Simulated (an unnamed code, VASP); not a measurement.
OsPb2Cl4O2: VASP beside the unnamed code

File INCAR:

```
SYSTEM = OsPb2Cl4O2
PREC     = Accurate       ! precision mode
ENCUT    = 700            ! plane-wave cutoff, eV
EDIFF    = 1E-6           ! SCF threshold, eV
ISMEAR   = -1             ! smearing method
SIGMA    = 0.0699         ! smearing width, eV
LREAL    = .False.        ! projectors in reciprocal space
LASPH    = .True.         ! aspherical terms in the spheres
NELM     = 120            ! most SCF steps
ALGO     = Normal         ! electronic algorithm
ISIF     = 2              ! what is computed and relaxed
LWAVE    = .False.        ! write WAVECAR
LCHARG   = .True.         ! write CHGCAR
GGA      = PS             ! functional
LELF     = .True.         ! ELF
LVHAR    = .True.       
NBANDS   = 52             ! bands
GGA_COMPAT= .False.
```

File KPOINTS:

```
Automatic mesh
0
Gamma
  4 4 4
  0 0 0
```

POSCAR

```
OsPb2Cl4O2
1.0
   -3.4545770000      3.4545770000      4.3243980000
    3.4545770000     -3.4545770000      4.3243980000
    3.4545770000      3.4545770000     -4.3243980000
Os O Pb Cl
1 2 2 4
Direct
    0.0000000000      0.0000000000      0.0000000000
    0.2120000000      0.2120000000      0.0000000000
    0.7880000000      0.7880000000      0.0000000000
    0.7500000000      0.2500000000      0.5000000000
    0.2500000000      0.7500000000      0.5000000000
    0.2300000000      0.2300000000      0.4600000000
    0.2300000000      0.7700000000      0.0000000000
    0.7700000000      0.7700000000      0.5400000000
    0.7700000000      0.2300000000      0.0000000000
```

Input for the unnamed code:

```yaml
crystal:
  lattice:
    - [-3.454577, 3.454577, 4.324398]
    - [3.454577, -3.454577, 4.324398]
    - [3.454577, 3.454577, -4.324398]
  atoms:
    - { symbol: Os, position: [0.0, 0.0, 0.0] }
    - { symbol: O, position: [0.212, 0.212, 0.0] }
    - { symbol: O, position: [0.788, 0.788, 0.0] }
    - { symbol: Pb, position: [0.75, 0.25, 0.5] }
    - { symbol: Pb, position: [0.25, 0.75, 0.5] }
    - { symbol: Cl, position: [0.23, 0.23, 0.46] }
    - { symbol: Cl, position: [0.23, 0.77, 0.0] }
    - { symbol: Cl, position: [0.77, 0.77, 0.54] }
    - { symbol: Cl, position: [0.77, 0.23, 0.0] }
  symmetry: { tolerance: 0.0003 }
kpoints:
  mp_grid: { grid: [4, 4, 4], shift: [0, 0, 0] }
magnetization:
  spin_polarized: false
scf:
  occupations: { method: fermi_dirac, width: 0.0699 }
hamiltonian:
  pseudopotentials: { kind: paw }
  xc: pbesol
basis:
  ecutwfc: 420
output:
  forces: true
  stress: true
  eigenvalues: true
```

Alike in both runs: task single point; functional PBEsol; k mesh 4 × 4 × 4; occupations fermi-dirac, width 0.0699 eV; no spin polarisation.

|  | VASP | unnamed code |
| --- | --- | --- |
| version | VASP 6.6.1 | unnamed code |
| potentials or method | VASP PAW PBE potentials, release 64 (Os_sv_GW, O, Pb_d, Cl) | PAW plane waves |
| plane-wave cutoff (eV) | 700 | 420 |
| valence electrons in the cell | 84 | 84 |

|  | VASP | unnamed code | unnamed code less VASP |
| --- | --- | --- | --- |
| gap on the k mesh at the Fermi level (eV) | none | none | - |
| pressure (GPa) | 0.6 | 0.5 | -0.05 |
| traceless stress, the component that is largest in VASP (GPa) | -2.61 | -2.86 | -0.249 |
| rms of the force components (eV/Å) | 0.701 | 0.700 | -0.0014 |

VASP's potentials were made for PBE, not for PBEsol. Atom by atom the forces differ by 0.032 eV/Å (rms over components). A gap of «none» marks a metal or a gap that the smearing closes. With one functional, cell and mesh, what is left measures potentials, basis and numerics.

Neither program's run includes spin-orbit coupling.
